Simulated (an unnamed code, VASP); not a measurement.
**Two plane-wave programs on CdF3**

```
Cd F
1.0
     3.73706    0.00000    0.00000
     0.00000    5.48772    0.00000
     0.00000    0.00000    6.22263
Cd F
2 6
Direct
  0.00000 0.50000 0.15104
  0.50000 0.00000 0.84896
  0.00000 0.75559 0.85384
  0.00000 0.24441 0.85384
  0.50000 0.25559 0.14616
  0.50000 0.74441 0.14616
  0.00000 0.50000 0.48333
  0.50000 0.00000 0.51667
```

Alike in both runs: task relaxation of cell and atoms; functional PBE; k mesh 6 × 4 × 4; occupations gaussian, width 0.1 eV; no spin polarisation.

```csv
,VASP,unnamed code
version,VASP 6.6.1,unnamed code
potentials or method,"VASP PAW PBE potentials, release 64 (Cd_sv_GW, F)","scalar-relativistic, plane waves, PAW"
plane-wave cutoff (eV),700,420
valence electrons in the cell,82,82
```

The unnamed code gave:

```
gap on the k mesh at the Fermi level, each at its own relaxed structure (eV)  : none
relaxed volume (Å³/atom)                                                      : 15.95
relaxed length of the cell vector where the two differ most in proportion (Å) : 3.737
```

Problem. Which values does VASP return?

Solution. gap on the k mesh at the Fermi level, each at its own relaxed structure (eV): none; relaxed volume (Å³/atom): 15.81; relaxed length of the cell vector where the two differ most in proportion (Å): 3.717.

A gap of «none» marks a metal or a gap that the smearing closes.

How long it took:

- unnamed code: 26 s of wall time on 1 thread of an Intel Xeon Platinum 8175M (Skylake/Cascade Lake), started by `dft run input.yaml --threads 1 --pin off --max-ram 2560MiB --backend cpu --events-out ev --progress --plain --runs-dir out`.

Each run was timed once on a shared host, so it is rough. The unnamed code's time covers its whole relaxation, of 2 steps. The unnamed code was a development build.
